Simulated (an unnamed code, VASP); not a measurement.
AlZnC2N2: VASP beside the unnamed code

File INCAR:

```
PREC = Accurate
ENCUT = 520
EDIFF = 1E-6
ISMEAR = 0
SIGMA = 0.1
LREAL = F
LASPH = T
NELM = 100
ALGO = Normal
ISIF = 2
LWAVE = F
LCHARG = F
GGA = PE
NBANDS = 26
```

The input KPOINTS:

```
regular mesh
0
Gamma
  4 4 2
```

File POSCAR:

```
AlZnC2N2
1.0
    4.3307193700      0.0000000000      0.0000000000
    2.0143731900      4.1646541500      0.0000000000
    1.4889181400      0.2740941500      9.0334200200
Al Zn C N
1 1 2 2
Direct
    0.5000000000      0.5000000000      0.5000000000
    0.0000000000      0.0000000000      0.0000000000
    0.1898207700      0.8101792300      0.8101792300
    0.8101792300      0.1898207700      0.1898207700
    0.3056738300      0.6943261700      0.6943261700
    0.6943261700      0.3056738300      0.3056738300
```

Input for the unnamed code:

```yaml
crystal:
  lattice:
    - [4.33071937, 0.0, 0.0]
    - [2.01437319, 4.16465415, 0.0]
    - [1.48891814, 0.27409415, 9.03342002]
  atoms:
    - { symbol: Al, position: [0.5, 0.5, 0.5] }
    - { symbol: Zn, position: [0.0, 0.0, 0.0] }
    - { symbol: C, position: [0.18982077, 0.81017923, 0.81017923] }
    - { symbol: C, position: [0.81017923, 0.18982077, 0.18982077] }
    - { symbol: "N", position: [0.30567383, 0.69432617, 0.69432617] }
    - { symbol: "N", position: [0.69432617, 0.30567383, 0.30567383] }
basis:
  ecutwfc: 420
kpoints:
  mp_grid: { grid: [4, 4, 2] }
hamiltonian:
  xc: pbe
scf:
  occupations: { method: gaussian, width: 0.1 }
  lower_state_search: "off"
output:
  forces: true
  stress: true
  eigenvalues: true
```

Alike in both runs: task single point; functional PBE; k mesh 4 × 4 × 2; occupations gaussian, width 0.1 eV; no spin polarisation.

|  | VASP | unnamed code |
| --- | --- | --- |
| version | VASP 6.6.1 | unnamed code |
| potentials or method | VASP PAW PBE potentials, release 64 (Al, Zn, C, N) | scalar-relativistic, plane waves, PAW |
| plane-wave cutoff (eV) | 520 | 420 |
| valence electrons in the cell | 33 | 33 |

The unnamed code gave:

| Quantity | Value |
| --- | --- |
| gap on the k mesh at the Fermi level (eV) | none |
| pressure (GPa) | -0.7 |
| traceless stress, the component that is largest in VASP (GPa) | 3.20 |
| rms of the force components (eV/Å) | 0.747 |

Question: Which values does VASP return?

Answer: gap on the k mesh at the Fermi level (eV): none; pressure (GPa): -0.4; traceless stress, the component that is largest in VASP (GPa): 3.65; rms of the force components (eV/Å): 0.893.

Atom by atom the forces differ by 0.176 eV/Å (rms over components). A gap of «none» marks a metal or a gap that the smearing closes.

The k mesh is coarse, so the values compare programs but aren't converged. Noted on VASP's run: the standard files for N, O and F lose accuracy on very short bonds.

How long it took:

|  | VASP | unnamed code |
| --- | --- | --- |
| wall time | not given | 4.2 s |
| run on | 1 core | 1 thread |
| processor | Intel Xeon 6975P-C (Granite Rapids) | AMD EPYC 7B13 (Zen 3) |
| launch command | `mpirun -np 1 vasp_std > vasp.out` | `dft run input.yaml --threads 1 --pin off --max-ram 2560MiB --backend cpu --events-out ev --progress --plain --runs-dir out` |

Each time is that of a single run on a shared host, so it is rough. A run may also have computed things that aren't shown. The unnamed code was a development build. These times show the scale of the cost.
